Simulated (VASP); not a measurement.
# Be (P6_3/mmc) in VASP: further runs

The runs below take Be through elastic constants, electric field gradients, phonons, with PBE+D3(BJ).

Program: VASP 6.6.1. These are calculated values, not measurements. Logs are shortened: lines on timing, memory, paths and dates and some standing lists are left out, and cuts for length are marked.

## 1. The cell of the first run

The structure is hexagonal, space group P6_3/mmc (No. 194). The conventional cell has a = 2.215 Å, b = 2.215 Å, c = 3.498 Å, α = 90.00°, β = 90.00°, γ = 120.00°. Be (site symmetry -6m2) has 12 Be at 2.17 to 2.22 Å within 2.9 Å.

## 2. Elastic constants, PBE+D3(BJ)

INCAR

```
SYSTEM = Be
PREC = Accurate
ENCUT = 600
EDIFF = 1E-8
ISMEAR = -1
SIGMA = 0.15
LREAL = .FALSE.
LASPH = .TRUE.
NELM = 60
ALGO = Normal
ISIF = 3
LWAVE = .FALSE.
LCHARG = .FALSE.
GGA = PE
IVDW = 12
NBANDS = 9
IBRION = 6
NFREE = 2
POTIM = 0.015
NSW = 1
```

KPOINTS

```
Automatic mesh
0
G
  21 21 12
  0 0 0
```

POSCAR

```
Be
1.0
    2.2150643475      0.0000000000      0.0000000000
   -1.1075321738      1.9183019959      0.0000000000
    0.0000000000      0.0000000000      3.4983638154
Be
2
Direct
    0.3333333333      0.6666666667      0.2500000000
    0.6666666667      0.3333333333      0.7500000000
```

Potentials or basis: VASP PAW PBE potentials, release 64 (Be).

Started as:

```
$ cat potpaw_PBE.64/Be/POTCAR > POTCAR
$ mpirun -np 1 vasp_std > vasp.out
```

OUTCAR:

```text
SYSTEM = Be
   PREC = Accurate
   ENCUT = 600
   EDIFF = 1E-8
   ISMEAR = -1
   LREAL = .FALSE.
   LASPH = .TRUE.
   NELM = 60
   ISIF = 3
   GGA = PE
   IVDW = 12
   IBRION = 6
   NFREE = 2
   POTIM = 0.015
   NSW = 1
 IVDW          = 12

 ion  position               nearest neighbor table
   1  0.333  0.667  0.250-   2 2.17   2 2.17   2 2.17   2 2.17   2 2.17   2 2.17
   2  0.667  0.333  0.750-   1 2.17   1 2.17   1 2.17   1 2.17   1 2.17   1 2.17

  LATTYP: Found a hexagonal cell.
 ALAT       =     2.2150643475
 C/A-ratio  =     1.5793508750

  Lattice vectors:

 A1 = (   2.2150643475,   0.0000000000,   0.0000000000)
 A2 = (  -1.1075321738,   1.9183019959,   0.0000000000)
 A3 = (   0.0000000000,   0.0000000000,   3.4983638154)

Analysis of symmetry for initial positions (statically):
=====================================================================
 Subroutine PRICEL returns:
 Original cell was already a primitive cell.

 Routine SETGRP: Setting up the symmetry group for a
 hexagonal supercell.

 Subroutine GETGRP returns: Found 24 space group operations
 (whereof 12 operations were pure point group operations)
 out of a pool of 24 trial point group operations.

The static configuration has the point symmetry D_3d.
 The point group associated with its full space group is D_6h.

Analysis of symmetry for dynamics (positions and initial velocities):
=====================================================================
 Subroutine PRICEL returns:
 Original cell was already a primitive cell.

 Routine SETGRP: Setting up the symmetry group for a
 hexagonal supercell.

 Subroutine GETGRP returns: Found 24 space group operations
 (whereof 12 operations were pure point group operations)
 out of a pool of 24 trial point group operations.

The dynamic configuration has the point symmetry D_3d.
 The point group associated with its full space group is D_6h.

 Subroutine INISYM returns: Found 24 space group operations
 (whereof 12 operations are pure point group operations),
 and found     1 'primitive' translations

----------------------------------------------------------------------------------------

                                     Primitive cell

  volume of cell :      14.8651

  direct lattice vectors                    reciprocal lattice vectors
     2.215064347  0.000000000  0.000000000     0.451454154  0.260647177  0.000000000
    -1.107532174  1.918301996  0.000000000     0.000000000  0.521294354  0.000000000
     0.000000000  0.000000000  3.498363815     0.000000000  0.000000000  0.285847914

  length of vectors
     2.215064347  2.215064347  3.498363815     0.521294354  0.521294354  0.285847914

  position of ions in fractional coordinates (direct lattice)
     0.333333333  0.666666667  0.250000000
     0.666666667  0.333333333  0.750000000

  ion indices of the primitive-cell ions
   primitive index   ion index
                 1           1
                 2           2

----------------------------------------------------------------------------------------

 KPOINTS: Automatic mesh

Automatic generation of k-mesh.
 Grid dimensions read from file:
 generate k-points for:   21   21   12

 Generating k-lattice:

  Cartesian coordinates                     Fractional coordinates (reciprocal lattice)
     0.021497817  0.012411770  0.000000000     0.047619048  0.000000000  0.000000000
     0.000000000  0.024823541  0.000000000     0.000000000  0.047619048  0.000000000
     0.000000000  0.000000000  0.023820660     0.000000000  0.000000000  0.083333333

  Length of vectors
     0.024823541  0.024823541  0.023820660

  Shift w.r.t. Gamma in fractional coordinates (k-lattice)
     0.000000000  0.000000000  0.000000000

[... 87 lines left out ...]
   NGX =  9   NGY =  9   NGZ = 13

--------------------------------------- Ionic step        1  -------------------------------------------

 number of electron       4.0000000 magnetization

 Free energy of the ion-electron system (eV)
  ---------------------------------------------------
  ext. energy  EPLUGINS =         0.00000000
  ---------------------------------------------------
  free energy    TOTEN  =        -7.51223547 eV

  energy without entropy =       -7.50021493  energy(sigma->0) =       -7.50622520

------------------------ aborting loop because EDIFF is reached ----------------------------------------

 Edisp (eV)   -0.75716

 E8    (eV) :    -0.2626
[... 105 lines left out ...]
  FREE ENERGIE OF THE ION-ELECTRON SYSTEM (eV)
  ---------------------------------------------------
  free  energy   TOTEN  =        -8.2654020878 eV

  energy  without entropy=       -8.2539678740  energy(sigma->0) =       -8.25968498

[... ionic steps 4 to 14 ...]

--------------------------------------- Ionic step       15  -------------------------------------------

 number of electron       4.0000000 magnetization

------------------------ aborting loop because EDIFF is reached ----------------------------------------
[... 75 lines left out ...]
--------------------------------------- Ionic step       17  -------------------------------------------

 number of electron       4.0000000 magnetization

 Free energy of the ion-electron system (eV)
  ---------------------------------------------------
  ext. energy  EPLUGINS =         0.00000000
  ---------------------------------------------------
  free energy    TOTEN  =        -7.51117821 eV

  energy without entropy =       -7.49914946  energy(sigma->0) =       -7.50516383

 E-fermi :   7.5958     XC(G=0): -10.8105

 val. band max:        7.5768932385   @ k =   0.3333   0.0476   0.0000
 cond. band min:       7.6159241142   @ k =   0.3333   0.2857   0.0833
 fundamental gap:      0.0390308757
 Fermi energy:         7.5958315977

 k-point     1 :       0.0000    0.0000    0.0000
  band No.  band energies     occupation
      1      -4.1513      2.00000
      2       2.8466      2.00000
      3       8.8166      0.00058
      4      24.3951      0.00000
      5      24.3951      0.00000
      6      27.3522      0.00000
      7      27.3522      0.00000
      8      29.4723      0.00000
      9      35.7354      0.00000
[... 265 lines left out ...]
 k-point    24 :       0.1905    0.0952    0.0000
  band No.  band energies     occupation
      1      -2.2763      2.00000
      2       5.3362      2.00000
      3       9.0392      0.00013
      4      16.2089      0.00000
      5      18.6452      0.00000
      6      24.5877      0.00000
      7      25.4542      0.00000
      8      26.4908      0.00000
      9      30.3369      0.00000

 [... further k-points ...]

------------------------ aborting loop because EDIFF is reached ----------------------------------------

 Edisp (eV)   -0.75716

 E8    (eV) :    -0.2626
[... 25 lines left out ...]
  FREE ENERGIE OF THE ION-ELECTRON SYSTEM (eV)
  ---------------------------------------------------
  free  energy   TOTEN  =        -8.2683359141 eV

  energy  without entropy=       -8.2563071671  energy(sigma->0) =       -8.26232154

 INTERNAL STRAIN TENSORS FROM STRAINED CELLS
 ============================================

 INTERNAL STRAIN TENSOR FOR ION    1 for displacements in x,y,z  (eV/Angst):
          X           Y           Z          XY          YZ          ZX
  --------------------------------------------------------------------------------
  x     0.00000    -0.00000    -0.00000    -2.92810     0.00000    -0.00000
  y    -2.92537     2.92905     0.00000    -0.00000    -0.00001     0.00001
  z     0.00000     0.00000     0.00000     0.00000     0.00041     0.00000

 INTERNAL STRAIN TENSORS FROM DISPLACED ATOMS
 ============================================

 INTERNAL STRAIN TENSOR FOR ION    1 for displacements in x,y,z  (eV/Angst):
          X           Y           Z          XY          YZ          ZX
  --------------------------------------------------------------------------------
  x     0.00000    -0.00000     0.00000    -2.94687     0.00000     0.00000
  y    -2.94687     2.94687    -0.00000    -0.00000     0.00000     0.00000
  z    -0.00000     0.00000     0.00000     0.00000     0.00000     0.00000

 INTERNAL STRAIN TENSOR FOR ION    2 for displacements in x,y,z  (eV/Angst):
          X           Y           Z          XY          YZ          ZX
  --------------------------------------------------------------------------------
  x    -0.00000     0.00000    -0.00000     2.94687     0.00000     0.00000
  y     2.94687    -2.94687     0.00000     0.00000     0.00000     0.00000
  z     0.00000    -0.00000     0.00000    -0.00000     0.00000     0.00000

 Eigenvectors and eigenvalues of the dynamical matrix
 ----------------------------------------------------

   1 f  =   22.600497 THz   142.003112 2PiTHz  753.871439 cm-1    93.468104 meV
             X         Y         Z           dx          dy          dz
     -0.000000  1.278868  0.874591     0.000000   -0.000000    0.707107
      1.107532  0.639434  2.623773     0.000000    0.000000   -0.707107
[... 16 lines left out ...]
   5 f  =    0.000000 THz     0.000000 2PiTHz    0.000001 cm-1     0.000000 meV
             X         Y         Z           dx          dy          dz
     -0.000000  1.278868  0.874591     0.602346    0.366730   -0.051848
      1.107532  0.639434  2.623773     0.602346    0.366730   -0.051848

   6 f/i=    0.000000 THz     0.000002 2PiTHz    0.000010 cm-1     0.000001 meV
             X         Y         Z           dx          dy          dz
     -0.000000  1.278868  0.874591     0.007450    0.086971    0.701698
      1.107532  0.639434  2.623773     0.007450    0.086971    0.701698

--------------------------------------------------------------------------------------------------------

 ELASTIC MODULI CONTR FROM IONIC RELAXATION (kBar)
 Direction    XX          YY          ZZ          XY          YZ          ZX
 --------------------------------------------------------------------------------
 XX        -237.0832    237.0832     -0.0000      0.0000      0.0000      0.0000
 YY         237.0832   -237.0832      0.0000      0.0000      0.0000      0.0000
 ZZ          -0.0000      0.0000     -0.0000      0.0000      0.0000      0.0000
 XY           0.0000      0.0000      0.0000   -237.0832      0.0000      0.0000
 YZ           0.0000      0.0000      0.0000      0.0000      0.0000      0.0000
 ZX           0.0000      0.0000      0.0000      0.0000      0.0000      0.0000
 --------------------------------------------------------------------------------

 TOTAL ELASTIC MODULI (kBar)
 Direction    XX          YY          ZZ          XY          YZ          ZX
 --------------------------------------------------------------------------------
 XX        3197.4735    562.3118     87.6654     -0.0000     -0.0000      0.0000
 YY         562.3118   3197.4735     87.6654     -0.0000      0.0000      0.0000
 ZZ          87.6654     87.6654   4200.2571     -0.0000      0.0000      0.0000
 XY          -0.0000     -0.0000     -0.0000   1317.5808      0.0000     -0.0000
 YZ           0.0000     -0.0000      0.0000      0.0000   1808.6716     -0.0000
 ZX           0.0000      0.0000     -0.0000     -0.0000     -0.0000   1808.6716
 --------------------------------------------------------------------------------
```

It took 18 min on 1 thread of Intel Xeon 8259CL, shared host; peak memory 0.53 GiB.

Results:

- Voigt bulk modulus: 134 GPa
- Highest phonon frequency at Γ: 754 cm⁻¹
- Dispersion energy per atom: -0.379 eV

Phonon frequencies in cm⁻¹ (negative: imaginary):
| q point | frequencies |
| --- | --- |
| (0.000, 0.000, 0.000) | 0 0 0 488 488 754 |

Elastic tensor in Voigt notation (GPa, in the Cartesian axes of the cell as first typed):
```
320  56   9   0   0   0
 56 320   9   0   0   0
  9   9 420   0   0   0
  0   0   0 181   0   0
  0   0   0   0 181   0
  0   0   0   0   0 132
```

Clamped-ion elastic tensor (GPa):
```
344  33   9   0   0   0
 33 344   9   0   0   0
  9   9 420   0   0   0
  0   0   0 181   0   0
  0   0   0   0 181   0
  0   0   0   0   0 155
```

Note on the elastic constants: the cell is under a pressure of 0.21 GPa, the mean of the first three numbers on the first "in kB" line of OUTCAR. That line isn't among those quoted here. VASP's IBRION = 6 tables leave the pressure out of the nine constants of the upper-left block (C11, C12, …, C33). This is a convention, and it matters only for a stressed cell: the moduli and the test of stability need the slopes of stress against strain, which include it. So 0.21 GPa was added to those nine, and the others, such as C44, are unchanged. The table in the OUTCAR excerpt is as VASP printed it.

## 3. Electric field gradients, PBE+D3(BJ)

INCAR

```
ALGO = Normal
EDIFF = 1E-8
ENCUT = 520
GGA = PE
GGA_COMPAT = False
ISIF = 2
ISMEAR = -1
IVDW = 12
LASPH = True
LCHARG = False
LEFG = True
LREAL = False
LWAVE = False
NBANDS = 9
NELM = 120
PREC = Accurate
SIGMA = 0.15
```

KPOINTS

```
k-points
0
Gamma
  21 21 12
```

POSCAR

```
Be
1.0
    2.2150643472      0.0000000000      0.0000000000
   -1.1075321736      1.9183019957      0.0000000000
    0.0000000000      0.0000000000      3.4983638154
Be
2
Direct
    0.3333333333      0.6666666667      0.2500000000
    0.6666666667      0.3333333333      0.7500000000
```

Potentials or basis: VASP PAW PBE potentials, release 64 (Be).

Started as:

```
$ cat potpaw_PBE.64/Be/POTCAR > POTCAR
$ mpirun -np 1 vasp_std > vasp.out
```

OUTCAR:

```text
EDIFF = 1E-8
   ENCUT = 520
   GGA = PE
   ISIF = 2
   ISMEAR = -1
   IVDW = 12
   LASPH = True
   LREAL = False
   NELM = 120
   PREC = Accurate
 IVDW          = 12

 ion  position               nearest neighbor table
   1  0.333  0.667  0.250-   2 2.17   2 2.17   2 2.17   2 2.17   2 2.17   2 2.17
   2  0.667  0.333  0.750-   1 2.17   1 2.17   1 2.17   1 2.17   1 2.17   1 2.17

  LATTYP: Found a hexagonal cell.
 ALAT       =     2.2150643472
 C/A-ratio  =     1.5793508752

  Lattice vectors:

 A1 = (   2.2150643472,   0.0000000000,   0.0000000000)
 A2 = (  -1.1075321736,   1.9183019957,   0.0000000000)
 A3 = (   0.0000000000,   0.0000000000,   3.4983638154)

Analysis of symmetry for initial positions (statically):
=====================================================================
 Subroutine PRICEL returns:
 Original cell was already a primitive cell.

 Routine SETGRP: Setting up the symmetry group for a
 hexagonal supercell.

 Subroutine GETGRP returns: Found 24 space group operations
 (whereof 12 operations were pure point group operations)
 out of a pool of 24 trial point group operations.

The static configuration has the point symmetry D_3d.
 The point group associated with its full space group is D_6h.

Analysis of symmetry for dynamics (positions and initial velocities):
=====================================================================
 Subroutine PRICEL returns:
 Original cell was already a primitive cell.

 Routine SETGRP: Setting up the symmetry group for a
 hexagonal supercell.

 Subroutine GETGRP returns: Found 24 space group operations
 (whereof 12 operations were pure point group operations)
 out of a pool of 24 trial point group operations.

[... 435 lines left out ...]
      3       9.0403      0.00013
      4      16.2099      0.00000
      5      18.6463      0.00000
      6      24.5886      0.00000
      7      25.4513      0.00000
      8      26.4900      0.00000
      9      30.3379      0.00000

 [... further k-points ...]

------------------------ aborting loop because EDIFF is reached ----------------------------------------

 Edisp (eV)   -0.75716

 E8    (eV) :    -0.2626

  FORCE on cell =-STRESS in cart. coord.  units (eV):
  Direction    XX          YY          ZZ          XY          YZ          ZX
  --------------------------------------------------------------------------------------
  -------------------------------------------------------------------------------------
  Total       0.01737     0.01737     0.02208     0.00000     0.00000     0.00000
  in kB       1.87166     1.87166     2.37939     0.00000     0.00000     0.00000
  external pressure =        2.04 kB  Pullay stress =        0.00 kB

 VOLUME and BASIS-vectors are now :
 -----------------------------------------------------------------------------
  energy-cutoff  :      520.00
  volume of cell :       14.87
      direct lattice vectors                 reciprocal lattice vectors
     2.215064347  0.000000000  0.000000000     0.451454154  0.260647177  0.000000000
    -1.107532174  1.918301996  0.000000000     0.000000000  0.521294354  0.000000000
     0.000000000  0.000000000  3.498363815     0.000000000  0.000000000  0.285847914

 POSITION                                       TOTAL-FORCE (eV/Angst)
 -----------------------------------------------------------------------------------
     -0.00000      1.27887      0.87459        -0.000000      0.000000      0.000000
      1.10753      0.63943      2.62377         0.000000     -0.000000      0.000000
 -----------------------------------------------------------------------------------
    total drift:                                0.000000     -0.000000      0.000000

  FREE ENERGIE OF THE ION-ELECTRON SYSTEM (eV)
  ---------------------------------------------------
  free  energy   TOTEN  =        -8.2693760718 eV

  energy  without entropy=       -8.2573555933  energy(sigma->0) =       -8.26336583

 Electric field gradients (V/A^2)
---------------------------------------------------------------------
 ion       V_xx      V_yy      V_zz      V_xy      V_xz      V_yz
---------------------------------------------------------------------
   1       0.263     0.263    -0.527    -0.000    -0.000     0.000
   2       0.263     0.263    -0.527    -0.000     0.000     0.000
---------------------------------------------------------------------

 Electric field gradients after diagonalization (V/A^2)
 (convention: |V_zz| > |V_xx| > |V_yy|)
----------------------------------------------------------------------
 ion       V_xx      V_yy      V_zz     asymmetry (V_yy - V_xx)/ V_zz
----------------------------------------------------------------------
   1       0.263     0.263    -0.527       0.000
   2       0.263     0.263    -0.527       0.000
----------------------------------------------------------------------

           NMR quadrupolar parameters

 Cq : quadrupolar parameter    Cq=e*Q*V_zz/h
 eta: asymmetry parameters     (V_yy - V_xx)/ V_zz
 Q  : nuclear electric quadrupole moment in mb (millibarn)
----------------------------------------------------------------------
 ion       Cq(MHz)       eta       Q (mb)
----------------------------------------------------------------------
   1      -0.001       0.000       1.000
   2      -0.001       0.000       1.000
----------------------------------------------------------------------
```

stdout:

```text
POSCAR found type information on POSCAR Be
 POSCAR found :  1 types and       2 ions
 scaLAPACK will be used
 LDA part: xc-table for (Slater+PW92), standard interpolation
 POSCAR, INCAR and KPOINTS ok, starting setup
 FFT: planning ... GRIDC
 FFT: planning ... GRID_SOFT
 FFT: planning ... GRID
 WAVECAR not read
 entering main loop
ion   1

ion   2
```

It took 21 s on 1 thread of Intel Xeon Platinum 8488C (Sapphire Rapids), shared host; peak memory 0.15 GiB.

Results:

| Quantity | Value |
| --- | --- |
| Free energy | -8.2694 eV |
| Pressure | 0.2 GPa |
| Band gap on the k mesh | zero (band 2 reaches 8.56 eV, above the bottom of band 3 at 6.41 eV) |
| Dispersion energy per atom | -0.379 eV |

Levels at points of the mesh, in eV from the Fermi level:
```csv
k point,band 1,band 2,band 3,band 4,band 5,band 6,band 7
"(0.00, 0.00, 0.00)",-11.75,-4.75,1.22,16.80,16.80,19.76,19.76
"(0.00, 0.00, 0.50)",-9.54,-9.54,11.09,11.09,18.53,18.53,18.53
```

Electric field gradients, principal values (V/Å²):
```
atom  least  middle  greatest (by size)
1 Be  0.263   0.263              -0.527
2 Be  0.263   0.263              -0.527
```

Caveat: without QUAD_EFG the Cq values of the log hold for a quadrupole moment of 1 mb, not for the nuclei; pairwise dispersion overbinds metals, which lowers pressure and volume.

(Part 1 of 2 ends here.)
